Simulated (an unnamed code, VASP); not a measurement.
CuAu: VASP beside the unnamed code

File INCAR:

```
SYSTEM = CuAu
ALGO = Fast ; EDIFF = 1E-6
ENCUT = 520 ; GGA = PS
ISIF = 2 ; ISMEAR = 0
LASPH = .True. ; LCHARG = .False.
LREAL = .False. ; LWAVE = .False.
NBANDS = 18 ; NELM = 60
PREC = Accurate ; SIGMA = 0.15
```

The input KPOINTS:

```
k-points
0
Gamma
  18 18 14
  0 0 0
```

POSCAR

```
CuAu
1.0
    2.7440000000      0.0000000000      0.0000000000
    0.0000000000      2.7440000000      0.0000000000
    0.0000000000      0.0000000000      3.6700000000
Cu Au
1 1
Direct
    0.5000000000      0.5000000000      0.5000000000
    0.0000000000      0.0000000000      0.0000000000
```

Input for the unnamed code:

```yaml
crystal:
  lattice:
    - [2.744, 0.0, 0.0]
    - [0.0, 2.744, 0.0]
    - [0.0, 0.0, 3.67]
  atoms:
    - { symbol: Cu, position: [0.5, 0.5, 0.5] }
    - { symbol: Au, position: [0.0, 0.0, 0.0] }
basis:
  ecutwfc: 420
kpoints:
  mp_grid: { grid: [18, 18, 14] }
hamiltonian:
  xc: pbesol
scf:
  occupations: { method: gaussian, width: 0.15 }
output:
  forces: true
  stress: true
  eigenvalues: true
```

Change from the starting cell: strain -0.0200 x Voigt [1, 1, 0, 0, 0, 0], atoms carried along.

Alike in both runs: task single point; functional PBEsol; k mesh 18 × 18 × 14; occupations gaussian, width 0.15 eV; no spin polarisation.

|  | VASP | unnamed code |
| --- | --- | --- |
| version | VASP 6.6.1 | unnamed code |
| potentials or method | VASP PAW PBE potentials, release 64 (Cu, Au) | scalar-relativistic, plane waves, PAW |
| plane-wave cutoff (eV) | 520 | 420 |
| valence electrons in the cell | 22 | 38 |

VASP gave:

* gap on the k mesh at the Fermi level (eV): none
* pressure (GPa): 5.6
* traceless stress, the component that is largest in VASP (GPa): -1.21

Which values does the unnamed code return?

gap on the k mesh at the Fermi level (eV): none; pressure (GPa): 5.5; traceless stress, the component that is largest in VASP (GPa): -1.29.

VASP's potentials were made for PBE, not for PBEsol. A gap of «none» marks a metal or a gap that the smearing closes. VASP's potentials hold 22 valence electrons a cell and the unnamed code's 38, so a difference there can come from the potentials and not from the codes.

Neither program's run includes spin-orbit coupling.

Cost of the runs:

|  | VASP | unnamed code |
| --- | --- | --- |
| wall time | not given | 12 s |
| run on | 1 core | 1 thread |
| processor | AMD EPYC 9R14 (Zen 4) | Arm Neoverse V2 |
| launch command | `mpirun -np 1 vasp_std > vasp.out` | `dft run input.yaml --threads 1 --pin off --max-ram 2560MiB --backend cpu --events-out ev --progress --plain --runs-dir out` |

Each time is that of a single run on a host shared with other jobs, which can slow it. A run may also have computed things that aren't shown. The unnamed code was a development build. These times show the scale of the cost.
